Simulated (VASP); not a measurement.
# Ge2Sb2Te in VASP: notebook, part 3 of 3

VASP 6.6.1. The steps go on from the part before.

### 4 Relaxation of cell and atoms, PBE

INCAR

```
SYSTEM = Ge2Sb2Te
PREC = Accurate
ENCUT = 600
EDIFF = 1E-7
ISMEAR = 0
SIGMA = 0.1
LREAL = .False.
LASPH = .True.
NELM = 100
ALGO = Normal
ISIF = 3
LWAVE = .False.
LCHARG = .False.
GGA = PE
IBRION = 2
NSW = 90
EDIFFG = -0.04
```

KPOINTS

```
Automatic mesh
0
Gamma
  4 4 4
  0 0 0
```

POSCAR

```
Ge2Sb2Te
1.0
    0.0000000000      3.0619506300      6.7495969200
    3.0285772300      0.0000000000      6.7495969200
    3.0285772300      3.0619506300      0.0000000000
Ge Sb Te
2 2 1
Direct
    0.3612000000      0.3612000000      0.6388000000
    0.6388000000      0.6388000000      0.3612000000
    0.7500000000      0.7500000000      0.7500000000
    0.2500000000      0.2500000000      0.2500000000
    0.0000000000      0.0000000000      0.0000000000
```

Potentials or basis: VASP PAW PBE potentials, release 64 (Ge_d, Sb, Te).

Started as:

```sh
> cat potpaw_PBE.64/Ge_d/POTCAR potpaw_PBE.64/Sb/POTCAR potpaw_PBE.64/Te/POTCAR > POTCAR
> mpirun -np 1 vasp_std > vasp.out
```

OUTCAR:

```text
SYSTEM = Ge2Sb2Te
   PREC = Accurate
   ENCUT = 600
   EDIFF = 1E-7
   ISMEAR = 0
   LREAL = .False.
   LASPH = .True.
   NELM = 100
   ISIF = 3
   GGA = PE
   IBRION = 2
   NSW = 90
   EDIFFG = -0.04

 ion  position               nearest neighbor table
   1  0.361  0.361  0.639-   3 2.62   3 2.62   4 2.62   4 2.62
   2  0.639  0.639  0.361-   4 2.62   4 2.62   3 2.62   3 2.62
   3  0.750  0.750  0.750-   1 2.62   1 2.62   2 2.62   2 2.62   4 3.03   4 3.03   4 3.06   4 3.06

   4  0.250  0.250  0.250-   2 2.62   2 2.62   1 2.62   1 2.62   3 3.03   3 3.03   3 3.06   3 3.06

   5  0.000  0.000  0.000-

  LATTYP: Found a face centered orthorhombic cell.
 ALAT       =     6.0571544600
 B/A-ratio  =     1.0110194978
 C/A-ratio  =     2.2286362234

  Lattice vectors:

 A1 = (   0.0000000000,   3.0619506300,   6.7495969200)
 A2 = (   3.0285772300,   0.0000000000,   6.7495969200)
 A3 = (   3.0285772300,   3.0619506300,   0.0000000000)

Analysis of symmetry for initial positions (statically):
=====================================================================
 Subroutine PRICEL returns:
 Original cell was already a primitive cell.

 Routine SETGRP: Setting up the symmetry group for a
 face centered orthorhombic supercell.

 Subroutine GETGRP returns: Found  8 space group operations
 (whereof  8 operations were pure point group operations)
 out of a pool of  8 trial point group operations.

The static configuration has the point symmetry D_2h.

Analysis of symmetry for dynamics (positions and initial velocities):
=====================================================================
 Subroutine PRICEL returns:
 Original cell was already a primitive cell.

 Routine SETGRP: Setting up the symmetry group for a
 face centered orthorhombic supercell.

 Subroutine GETGRP returns: Found  8 space group operations
 (whereof  8 operations were pure point group operations)
 out of a pool of  8 trial point group operations.

The dynamic configuration has the point symmetry D_2h.

[... 108 lines left out ...]
   NELECT =      44.0000    total number of electrons
   NUPDOWN=      -1.0000    fix difference up-down
   EMIN   =  10.00;   EMAX   =-10.00  energy-range for DOS
   EFERMI =   0.00;   METHOD = LEGACY
   ISMEAR =     0;   SIGMA  =   0.10  broadening in eV -4-tet -1-fermi 0-gaus
   EFERMI_NEDOS =   21; number of points for ismear=-14 and -15
   IALGO  =     38    algorithm
   IMIX   =      4    mixing-type and parameters
     AMIX     =   0.40;   BMIX     =  1.00
     AMIX_MAG =   1.60;   BMIX_MAG =  1.00
  volume/ion in A,a.u.               =      25.04       168.96
  Fermi-wavevector in a.u.,A,eV,Ry     =   1.155343  2.183281 18.161285  1.334817
  Thomas-Fermi vector in A             =   2.291972
   LORBIT       =      0    0 simple, 1 ext, 2 COOP (PROOUT), +10 PAW based schemes
   GGA     = PE    functional components
   LHFCALC =     F    Hartree Fock is set to
   AEXX    =    0.0000 exact exchange contribution
   IVDW    =     0    specifies the selected vdW correction
   LEPSILON=     F    determine dielectric tensor
   LRPA    =     F    only Hartree local field effects (RPA)
 conjugate gradient relaxation of ions
 non-spin polarized calculation
 Gauss-broadening in eV      SIGMA  =   0.10
  energy-cutoff  :      600.00
  volume of cell :      125.18
 maximum number of plane-waves:      4202
   NGX = 29   NGY = 29   NGZ = 17

--------------------------------------- Ionic step        1  -------------------------------------------

 number of electron      44.0000009 magnetization

 Free energy of the ion-electron system (eV)
  ---------------------------------------------------
  ext. energy  EPLUGINS =         0.00000000
  ---------------------------------------------------
  free energy    TOTEN  =       -16.82562105 eV

  energy without entropy =      -16.80421999  energy(sigma->0) =      -16.81492052

------------------------ aborting loop because EDIFF is reached ----------------------------------------

  FORCE on cell =-STRESS in cart. coord.  units (eV):
  Direction    XX          YY          ZZ          XY          YZ          ZX
  --------------------------------------------------------------------------------------
  -------------------------------------------------------------------------------------
  Total       13.6147941     14.1148822      8.2671695     -0.0000000      0.0000000      0.0000000
  in kB      174.2516864    180.6521653    105.8090355     -0.0000000      0.0000000      0.0000000
  external PRESSURE =     153.5709624 kB  Pullay stress =       0.0000000 kB
[... 1159 lines left out ...]
     25      11.1066      0.00000
     26      11.1631      0.00000

[... ionic steps 4 to 37 ...]

--------------------------------------- Ionic step       38  -------------------------------------------

 number of electron      44.0000024 magnetization

------------------------ aborting loop because EDIFF is reached ----------------------------------------
[... 73 lines left out ...]
--------------------------------------- Ionic step       40  -------------------------------------------

 number of electron      44.0000019 magnetization

 Free energy of the ion-electron system (eV)
  ---------------------------------------------------
  ext. energy  EPLUGINS =         0.00000000
  ---------------------------------------------------
  free energy    TOTEN  =       -19.36970944 eV

  energy without entropy =      -19.36354790  energy(sigma->0) =      -19.36662867

 E-fermi :   6.5845     XC(G=0):  -9.9305

 val. band max:        6.5505944380   @ k =   0.0000   0.5000   0.5000
 cond. band min:       6.6125108580   @ k =   0.5000  -0.0000   0.0000
 fundamental gap:      0.0619164199
 Fermi energy:         6.5845267440
[... 552 lines left out ...]
  FREE ENERGIE OF THE ION-ELECTRON SYSTEM (eV)
  ---------------------------------------------------
  free  energy   TOTEN  =       -19.3697094395 eV

  energy  without entropy=      -19.3635479043  energy(sigma->0) =      -19.36662867

 reached required accuracy - stopping structural energy minimisation
```

OSZICAR:

```text
N       E                     dE             d eps       ncg     rms          rms(c)
DAV:   1     0.386348941327E+03    0.38635E+03   -0.22138E+04  1082   0.327E+03
DAV:   2     0.433560345547E+02   -0.34299E+03   -0.33827E+03   984   0.750E+02
DAV:   3    -0.137451437756E+02   -0.57101E+02   -0.56009E+02  1116   0.185E+02
DAV:   4    -0.168620802263E+02   -0.31169E+01   -0.30703E+01  1056   0.460E+01
[... 427 lines left out ...]
DAV:   5    -0.193697114698E+02    0.75367E-05   -0.57040E-05  1178   0.702E-02    0.184E-02
DAV:   6    -0.193697097794E+02    0.16904E-05   -0.77398E-06  1144   0.352E-02    0.370E-03
DAV:   7    -0.193697095860E+02    0.19337E-06   -0.54709E-07   952   0.538E-03    0.199E-03
DAV:   8    -0.193697094767E+02    0.10929E-06   -0.40507E-08   496   0.235E-03    0.762E-04
DAV:   9    -0.193697094395E+02    0.37252E-07   -0.23153E-08   492   0.133E-03
  40 F= -.19369709E+02 E0= -.19366629E+02  d E =-.211686E-02
```

Wall time 26 min (1 thread of Intel Xeon 6975P-C (Granite Rapids), shared host); peak memory 0.41 GiB.

What came out:

```yaml
Free_energy: -19.3697 eV
Relaxed_volume: 26.81 Å³/atom
Relaxed_cell: a = 8.174 Å, b = 8.175 Å, c = 4.195 Å, α = 75.11°, β = 75.16°, γ = 29.73°
Space_group_after_relaxing_to_0.1_Å: I4/mmm (No. 139)
Energy_gained_by_relaxing: 508.8 meV/atom
Ionic_steps: 40
Pressure_after_relaxing: 0.0 GPa
Largest_force_after_relaxing: 0.005 eV/Å
Band_gap_on_the_k_mesh: zero (bands 22 and 23 overlap by 1.67 eV)
```

Forces on the atoms (eV/Å):
```
Ge   0.000  0.000  0.005
Ge   0.000  0.000 -0.005
Sb   0.000  0.000  0.000
Sb   0.000  0.000  0.000
Te   0.000  0.000  0.000
```

The path:
| step | energy change (eV) | largest force (eV/Å) | pressure (GPa) | volume (Å³) |
| --- | --- | --- | --- | --- |
| 1 | 0.0000 | 3.5879 | 15.36 | 125.18 |
| 2 | -1.1490 | 0.1688 | -5.07 | 173.75 |
| 3 | -1.5009 | 0.8832 | -1.13 | 153.70 |
| 4 | -1.5007 | 0.9129 | -0.98 | 153.10 |
| 5 | -1.6037 | 0.9336 | -0.79 | 150.04 |
| 6 | -1.8941 | 0.9588 | 0.09 | 141.06 |
| 7 | -1.8198 | 0.9140 | 5.49 | 123.92 |
| 8 | -2.0034 | 0.8698 | 1.20 | 135.52 |
| 9 | -2.0065 | 0.0647 | 3.46 | 127.77 |
| 10 | -2.0439 | 0.5984 | 2.11 | 131.80 |
| 11 | -2.1019 | 0.0089 | 0.47 | 134.47 |
| 12 | -2.1020 | 0.0333 | 0.42 | 134.57 |
| 13 | -2.1154 | 0.0267 | 0.00 | 135.57 |
| 14 | -2.1242 | 0.1156 | -0.66 | 137.38 |
| 15 | -2.1355 | 0.1932 | -0.18 | 135.89 |
| 16 | -2.1389 | 0.2606 | 0.31 | 134.53 |
| 17 | -2.1491 | 0.2096 | 0.24 | 134.55 |
| 18 | -2.2315 | 0.1588 | 0.06 | 134.50 |
| 19 | -2.2674 | 0.2173 | 0.43 | 133.87 |
| 20 | -2.2957 | 0.1445 | 0.09 | 134.14 |
| 21 | -2.2976 | 0.1028 | 0.01 | 134.22 |
| 22 | -2.2975 | 0.1190 | 0.03 | 134.19 |
| 23 | -2.2985 | 0.1227 | 0.04 | 134.19 |
| 24 | -2.3011 | 0.1330 | 0.04 | 134.20 |
| 25 | -2.3043 | 0.1510 | 0.08 | 134.22 |
| 26 | -2.3059 | 0.1713 | 0.20 | 134.22 |
| 27 | -2.3156 | 0.1678 | 0.20 | 134.25 |
| 28 | -2.3437 | 0.1790 | 0.18 | 134.31 |
| 29 | -2.3894 | 0.2198 | 0.19 | 134.41 |
| 30 | -2.4151 | 0.3830 | 0.56 | 134.43 |
| 31 | -2.4186 | 0.3114 | 0.36 | 134.45 |
| 32 | -2.4423 | 0.3023 | 0.21 | 134.57 |
| 33 | -2.4959 | 0.2900 | -0.19 | 134.93 |
| 34 | -2.5310 | 0.2191 | -0.64 | 135.55 |
| 35 | -2.5318 | 0.2357 | -0.62 | 135.47 |
| 36 | -2.5368 | 0.1968 | -0.38 | 134.86 |
| 37 | -2.5420 | 0.0844 | 0.26 | 133.31 |
| 38 | -2.5420 | 0.0911 | 0.23 | 133.39 |
| 39 | -2.5433 | 0.0591 | 0.16 | 133.60 |
| 40 | -2.5441 | 0.0050 | 0.00 | 134.04 |

Final structure:
```xyz
5
Lattice="0.0000 2.9637 7.6174 2.9686 0.0000 7.6174 2.9686 2.9637 0.0000" Properties=species:S:1:pos:R:3 pbc="T T T"
Ge    2.9686    2.9637    6.2460
Ge    2.9686    2.9637    8.9888
Sb    4.4529    4.4455   11.4261
Sb    1.4843    1.4818    3.8087
Te    0.0000    0.0000    0.0000
```

Caveat: the k points lie up to 0.39 Å⁻¹ apart in the final cell, too coarse for converged energies and pressures of a metal; spin-orbit coupling is left out, which moves the levels of the heavy elements.

### 5 Single point, PBE

This run uses another cell than the first one, of 26.91 Å³/atom.

INCAR

```
SYSTEM = Ge2Sb2Te
PREC     = Accurate       ! precision mode
ENCUT    = 520            ! plane-wave cutoff, eV
EDIFF    = 1E-7           ! SCF threshold, eV
ISMEAR   = 0              ! smearing method
SIGMA    = 0.1            ! smearing width, eV
LREAL    = .FALSE.        ! projectors in reciprocal space
LASPH    = .TRUE.         ! aspherical terms in the spheres
NELM     = 100            ! most SCF steps
ALGO     = Normal         ! electronic algorithm
ISIF     = 2              ! what is computed and relaxed
LWAVE    = .FALSE.        ! write WAVECAR
LCHARG   = .FALSE.        ! write CHGCAR
GGA      = PE             ! functional
NBANDS   = 30             ! bands
```

KPOINTS

```
Automatic mesh
0
G
  12 12 12
  0 0 0
```

POSCAR

```
Ge2Sb2Te
1.0
   -2.1158692625      2.1158692625      7.5131902976
    2.1158692625     -2.1158692625      7.5131902976
    2.1158692625      2.1158692625     -7.5131902976
Ge Sb Te
2 2 1
Direct
    0.4097500083      0.4097500083      0.0000000000
    0.5902499917      0.5902499917      0.0000000000
    0.2500000000      0.7500000000      0.5000000000
    0.7500000000      0.2500000000      0.5000000000
    0.0000000000      0.0000000000      0.0000000000
```

Started as:

```sh
> cat potpaw_PBE.64/Ge_d/POTCAR potpaw_PBE.64/Sb/POTCAR potpaw_PBE.64/Te/POTCAR > POTCAR
> mpirun -np 1 vasp_std > vasp.out
```

Wall time 14 min (1 thread of Intel Xeon 6975P-C (Granite Rapids), shared host); peak memory 0.91 GiB.

The run converged. Its results:

* Free energy: -19.2134 eV
* Pressure: 0.0 GPa
* Band gap on the k mesh: zero (bands 22 and 23 overlap by 1.69 eV)

Levels at points of the mesh, in eV from the Fermi level:
```tsv
k point	band 18	band 19	band 20	band 21	band 22	band 23	band 24	band 25	band 26	band 27
(0.00, 0.00, 0.00)	-2.30	-2.30	-1.45	-0.97	-0.46	1.03	2.32	2.32	2.62	2.62
(0.50, 0.00, 0.00)	-1.69	-1.16	-1.07	-0.58	-0.41	0.09	0.50	0.84	1.38	1.90
(0.50, 0.50, 0.00)	-4.36	-4.12	-2.66	-1.37	-0.83	-0.51	0.27	3.38	3.55	3.74
(0.50, 0.50, 0.50)	-3.50	-1.77	-1.77	-0.80	1.05	1.05	1.22	1.25	3.58	3.58
```

Caveat: spin-orbit coupling is left out, which moves the levels of the heavy elements.

### 6 Summary

| task | cell | k mesh | cutoff (eV) | gap on the mesh (eV) | pressure (GPa) | largest force (eV/Å) |
| --- | --- | --- | --- | --- | --- | --- |
| single point | a = 7.412, b = 7.398, c = 4.307 Å, angles 73.3, 72.9, 33.8°, 5 atoms, atomic positions A | 4 × 4 × 4 | 520 | none | 15.4 | 3.59 |
| single point | a = 8.132, b = 8.136, c = 4.201 Å, angles 75.0, 75.1, 29.9°, 5 atoms, atomic positions B | 4 × 4 × 4 | 520 | none | 0.1 | 0.02 |
| relaxation of cell and atoms | relaxed from a = 7.412, b = 7.398, c = 4.307 Å, angles 73.3, 72.9, 33.8°, 5 atoms, atomic positions A | 4 × 4 × 4 | 600 | none | 0.0 | 0.01 |
| single point | a = 8.087 Å, angles 149.7, 149.7, 43.4°, 5 atoms, atomic positions C | 12 × 12 × 12 | 520 | none | 0.0 | - |

Alike in all rows: level PBE; potentials or basis VASP PAW PBE potentials, release 64 (Ge_d, Sb, Te); no spin polarisation; smearing gaussian 0.1 eV.

Caveats: some runs use coarse meshes; spin-orbit coupling is left out, which moves the levels of the heavy elements; forces of over 1 eV/Å act on the atoms, so gaps and moduli don't describe the material at rest (at least some runs).

Total energies depend on the potentials used, so only differences within one code and one set of settings carry meaning.

The gap in the log of VASP goes by the Fermi energy; the results here count the filled bands.